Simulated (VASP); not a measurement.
# B (Im-3m) in VASP: a series of runs, part 2 of 2

VASP 6.6.1. Earlier steps stand in the parts before.

### 3 Electric field gradients, PBE (volume scaled by 1.04)

Contents of INCAR:

```
PREC     = Accurate       # precision mode
ENCUT    = 520            # plane-wave cutoff, eV
EDIFF    = 1E-8           # SCF threshold, eV
ISMEAR   = -1             # smearing method
SIGMA    = 0.08           # smearing width, eV
LREAL    = False          # projectors in reciprocal space
LASPH    = True           # aspherical terms in the spheres
NELM     = 80             # most SCF steps
ALGO     = Normal         # electronic algorithm
ISIF     = 2              # what is computed and relaxed
LWAVE    = False          # write WAVECAR
LCHARG   = False          # write CHGCAR
GGA      = PE             # functional
LEFG     = True         
NBANDS   = 8              # bands
```

Contents of KPOINTS:

```
Automatic mesh
0
Gamma
  18 18 18
```

Contents of POSCAR:

```
B
1.0
   -1.1689838176      1.1689838176      1.1689838176
    1.1689838176     -1.1689838176      1.1689838176
    1.1689838176      1.1689838176     -1.1689838176
B
1
Direct
    0.0000000000      0.0000000000      0.0000000000
```

Potentials or basis: VASP PAW PBE potentials, release 64 (B).

Started as:

```console
$ cat potpaw_PBE.64/B/POTCAR > POTCAR
$ mpirun -np 1 vasp_std > vasp.out
```

OUTCAR:

```text
PREC = Accurate
   ENCUT = 520
   EDIFF = 1E-8
   ISMEAR = -1
   LREAL = False
   LASPH = True
   NELM = 80
   ISIF = 2
   GGA = PE

 ion  position               nearest neighbor table
   1  0.000  0.000  0.000-

  LATTYP: Found a body centered cubic cell.
 ALAT       =     2.3379676352

  Lattice vectors:

 A1 = (  -1.1689838176,   1.1689838176,   1.1689838176)
 A2 = (   1.1689838176,  -1.1689838176,   1.1689838176)
 A3 = (   1.1689838176,   1.1689838176,  -1.1689838176)

Analysis of symmetry for initial positions (statically):
=====================================================================
 Subroutine PRICEL returns:
 Original cell was already a primitive cell.

 Routine SETGRP: Setting up the symmetry group for a
 body centered cubic supercell.

 Subroutine GETGRP returns: Found 48 space group operations
[... 443 lines left out ...]
  external PRESSURE =     -82.7685390 kB  Pullay stress =       0.0000000 kB

 VOLUME and BASIS-vectors are now :
 -----------------------------------------------------------------------------
  energy-cutoff  :      520.00
  volume of cell :        6.39
      direct lattice vectors                 reciprocal lattice vectors
    -1.168983818  1.168983818  1.168983818     0.000000000  0.427721918  0.427721918
     1.168983818 -1.168983818  1.168983818     0.427721918  0.000000000  0.427721918
     1.168983818  1.168983818 -1.168983818     0.427721918  0.427721918  0.000000000

 POSITION                                       TOTAL-FORCE (eV/Angst)
 -----------------------------------------------------------------------------------
      0.00000      0.00000      0.00000        -0.000000     -0.000000     -0.000000
 -----------------------------------------------------------------------------------
    total drift:                               -0.000000     -0.000000      0.000000

  FREE ENERGIE OF THE ION-ELECTRON SYSTEM (eV)
  ---------------------------------------------------
  free  energy   TOTEN  =        -4.9877177204 eV

  energy  without entropy=       -4.9822410119  energy(sigma->0) =       -4.98497937

 Electric field gradients (V/A^2)
---------------------------------------------------------------------
 ion       V_xx      V_yy      V_zz      V_xy      V_xz      V_yz
---------------------------------------------------------------------
   1      -0.000     0.000    -0.000     0.000     0.000     0.000
---------------------------------------------------------------------

 Electric field gradients after diagonalization (V/A^2)
 (convention: |V_zz| > |V_xx| > |V_yy|)
----------------------------------------------------------------------
 ion       V_xx      V_yy      V_zz     asymmetry (V_yy - V_xx)/ V_zz
----------------------------------------------------------------------
   1      -0.000    -0.000     0.000       0.000
----------------------------------------------------------------------

           NMR quadrupolar parameters

 Cq : quadrupolar parameter    Cq=e*Q*V_zz/h
 eta: asymmetry parameters     (V_yy - V_xx)/ V_zz
 Q  : nuclear electric quadrupole moment in mb (millibarn)
----------------------------------------------------------------------
 ion       Cq(MHz)       eta       Q (mb)
----------------------------------------------------------------------
   1       0.000       0.000       1.000
----------------------------------------------------------------------
```

OSZICAR:

```text
N       E                     dE             d eps       ncg     rms          rms(c)
DAV:   1    -0.317258721898E+01   -0.31726E+01   -0.15550E+03  3376   0.300E+02
DAV:   2    -0.499148246152E+01   -0.18189E+01   -0.17699E+01  4160   0.333E+01
DAV:   3    -0.499350870272E+01   -0.20262E-02   -0.20262E-02  3560   0.118E+00
DAV:   4    -0.499350877461E+01   -0.71887E-07   -0.73076E-07  4376   0.661E-03
DAV:   5    -0.499350877531E+01   -0.70038E-09   -0.38682E-11  3576   0.268E-05    0.142E+00
DAV:   6    -0.498981093896E+01    0.36978E-02   -0.13542E-04  3480   0.105E-01    0.849E-01
DAV:   7    -0.498771602212E+01    0.20949E-02   -0.42434E-04  3432   0.189E-01    0.293E-02
DAV:   8    -0.498771797661E+01   -0.19545E-05   -0.37029E-07  3960   0.488E-03    0.582E-03
DAV:   9    -0.498771770247E+01    0.27414E-06   -0.10516E-07  3672   0.303E-03    0.299E-04
DAV:  10    -0.498771772044E+01   -0.17970E-07   -0.10965E-10  2368   0.897E-05    0.932E-05
DAV:  11    -0.498771772042E+01    0.26191E-10   -0.11113E-11  1624   0.298E-05
   1 F= -.49877177E+01 E0= -.49849794E+01  d E =-.547671E-02
```

It took 7.8 s on 1 thread of Intel Xeon 6975P-C, shared host; peak memory 0.11 GiB.

What came out:

* Free energy: -4.9877 eV
* Pressure: -8.3 GPa

Caveat: the cell differs from its parent crystal (volume scaled by 1.04); without QUAD_EFG the Cq values of the log hold for a quadrupole moment of 1 mb, not for the nuclei.

### 4 Density of states, PBE

This run uses another cell than the first one, of 6.14 Å³/atom, 0.980 times its volume.

Contents of POSCAR:

```
B
1.0
   -1.1538004910      1.1538004910      1.1538004910
    1.1538004910     -1.1538004910      1.1538004910
    1.1538004910      1.1538004910     -1.1538004910
B
1
Direct
    0.0000000000      0.0000000000      0.0000000000
```

Contents of INCAR.step1:

```
SYSTEM = B
PREC = Accurate
ENCUT = 520
EDIFF = 1E-7
ISMEAR = -1
SIGMA = 0.08
LREAL = .FALSE.
LASPH = .TRUE.
NELM = 80
ALGO = Normal
ISIF = 2
LWAVE = .FALSE.
LCHARG = .TRUE.
GGA = PE
NBANDS = 8
```

Contents of KPOINTS.step1:

```
regular mesh
0
G
  18 18 18
  0 0 0
```

Contents of INCAR.step2:

```
SYSTEM = B
PREC = Accurate
ENCUT = 520
EDIFF = 1E-7
ISMEAR = -5
SIGMA = 0.08
LREAL = .FALSE.
LASPH = .TRUE.
NELM = 80
ALGO = Normal
ISIF = 2
LWAVE = .FALSE.
LCHARG = .FALSE.
GGA = PE
LORBIT = 10
NBANDS = 8
NEDOS = 1001
ICHARG = 11
```

Contents of KPOINTS.step2:

```
regular mesh
0
G
  27 27 27
  0 0 0
```

Potentials or basis: VASP PAW PBE potentials, release 64 (B).

Started as:

```console
$ cat potpaw_PBE.64/B/POTCAR > POTCAR
$ cp INCAR.step1 INCAR
$ cp KPOINTS.step1 KPOINTS
$ mpirun -np 1 vasp_std > vasp.out
$ cp INCAR.step2 INCAR
$ cp KPOINTS.step2 KPOINTS
$ mpirun -np 1 vasp_std > vasp.out
```

OUTCAR:

```text
SYSTEM = B
   PREC = Accurate
   ENCUT = 520
   EDIFF = 1E-7
   ISMEAR = -5
   LREAL = .FALSE.
   LASPH = .TRUE.
   NELM = 80
   ISIF = 2
   GGA = PE
   LORBIT = 10
   ICHARG = 11

 ion  position               nearest neighbor table
   1  0.000  0.000  0.000-

  LATTYP: Found a body centered cubic cell.
 ALAT       =     2.3076009820

  Lattice vectors:

 A1 = (  -1.1538004910,   1.1538004910,   1.1538004910)
 A2 = (   1.1538004910,  -1.1538004910,   1.1538004910)
 A3 = (   1.1538004910,   1.1538004910,  -1.1538004910)

Analysis of symmetry for initial positions (statically):
=====================================================================
 Subroutine PRICEL returns:
 Original cell was already a primitive cell.

 Routine SETGRP: Setting up the symmetry group for a
 body centered cubic supercell.

 Subroutine GETGRP returns: Found 48 space group operations
 (whereof 48 operations were pure point group operations)
 out of a pool of 48 trial point group operations.

[... 158 lines left out ...]

  energy without entropy =       -4.99107986  energy(sigma->0) =       -4.99107986

 E-fermi :  10.0019     XC(G=0): -12.8564

 val. band max:       10.1145101224   @ k =  -0.2963   0.4815   0.1111
 cond. band min:      10.0606862697   @ k =   0.2963   0.2593   0.1481
 fundamental gap:     -0.0538238527
 Fermi energy:        10.0019364380

 k-point     1 :       0.0000    0.0000    0.0000
  band No.  band energies     occupation
      1      -8.6452      2.00000
      2      25.5243      0.00000
      3      25.5243      0.00000
      4      25.5243      0.00000
      5      43.7849      0.00000
      6      43.7849      0.00000
      7      43.7849      0.00000
      8      47.6176      0.00000
[... 243 lines left out ...]
 k-point    24 :       0.3704    0.0370    0.0000
  band No.  band energies     occupation
      1      -1.9006      2.00000
      2       9.2602      1.86544
      3      19.0817      0.00000
      4      22.6799      0.00000
      5      33.2162      0.00000
      6      35.6820      0.00000
      7      47.3126      0.00000
      8      52.5709      0.00000

 [... further k-points ...]
[... 5 lines left out ...]
  --------------------------------------------------------------------------------------
  -------------------------------------------------------------------------------------
  Total       -0.0212616     -0.0212616     -0.0212616     -0.0000000     -0.0000000      0.0000000
  in kB       -5.5444017     -5.5444017     -5.5444017     -0.0000000     -0.0000000      0.0000000
  external PRESSURE =      -5.5444017 kB  Pullay stress =       0.0000000 kB

 VOLUME and BASIS-vectors are now :
 -----------------------------------------------------------------------------
  energy-cutoff  :      520.00
  volume of cell :        6.14
      direct lattice vectors                 reciprocal lattice vectors
    -1.153800491  1.153800491  1.153800491     0.000000000  0.433350483  0.433350483
     1.153800491 -1.153800491  1.153800491     0.433350483  0.000000000  0.433350483
     1.153800491  1.153800491 -1.153800491     0.433350483  0.433350483  0.000000000

 POSITION                                       TOTAL-FORCE (eV/Angst)
 -----------------------------------------------------------------------------------
      0.00000      0.00000      0.00000        -0.000000      0.000000      0.000000
 -----------------------------------------------------------------------------------
    total drift:                               -0.000000      0.000000     -0.000000

  FREE ENERGIE OF THE ION-ELECTRON SYSTEM (eV)
  ---------------------------------------------------
  free  energy   TOTEN  =        -4.9910798597 eV

  energy  without entropy=       -4.9910798597  energy(sigma->0) =       -4.99107986

 total charge

# of ion       s       p       d       tot
------------------------------------------
    1        0.671   1.057   0.000   1.728
```

OUTCAR.step1:

```text
SYSTEM = B
   PREC = Accurate
   ENCUT = 520
   EDIFF = 1E-7
   ISMEAR = -1
   LREAL = .FALSE.
[... 479 lines left out ...]

 POSITION                                       TOTAL-FORCE (eV/Angst)
 -----------------------------------------------------------------------------------
      0.00000      0.00000      0.00000         0.000000      0.000000      0.000000
 -----------------------------------------------------------------------------------
    total drift:                               -0.000000      0.000000     -0.000000

  FREE ENERGIE OF THE ION-ELECTRON SYSTEM (eV)
  ---------------------------------------------------
  free  energy   TOTEN  =        -4.9941705147 eV

  energy  without entropy=       -4.9893387514  energy(sigma->0) =       -4.99175463
```

Wall time 47 s (1 thread of Intel Xeon 6975P-C, shared host); peak memory 0.16 GiB.

Results:

```yaml
Valence_electrons_inside_the_program's_atomic_spheres: B 1.73
```

Caveat: tetrahedron occupations give inexact forces and stress in metals.

### 5 The runs side by side

| task | cell | k mesh for the DOS | occupations for the DOS | gap on the mesh (eV) | pressure (GPa) |
| --- | --- | --- | --- | --- | --- |
| electric field gradients | a = 2.012 Å, angles 109.5°, 1 atom | - | - | none | -4.5 |
| electric field gradients | a = 2.025 Å, angles 109.5°, 1 atom | - | - | none | -8.3 |
| density of states | a = 1.998 Å, angles 109.5°, 1 atom | 27 × 27 × 27 | tetrahedron | - | - |

Alike in all rows: level PBE; potentials or basis VASP PAW PBE potentials, release 64 (B); no spin polarisation; k mesh 18 × 18 × 18; cutoff (eV) 520; smearing fermi-dirac 0.08 eV.

Caveats: tetrahedron occupations give inexact forces and stress in metals (some runs).

Total energies depend on the potentials used, so only differences within one code and one set of settings carry meaning.
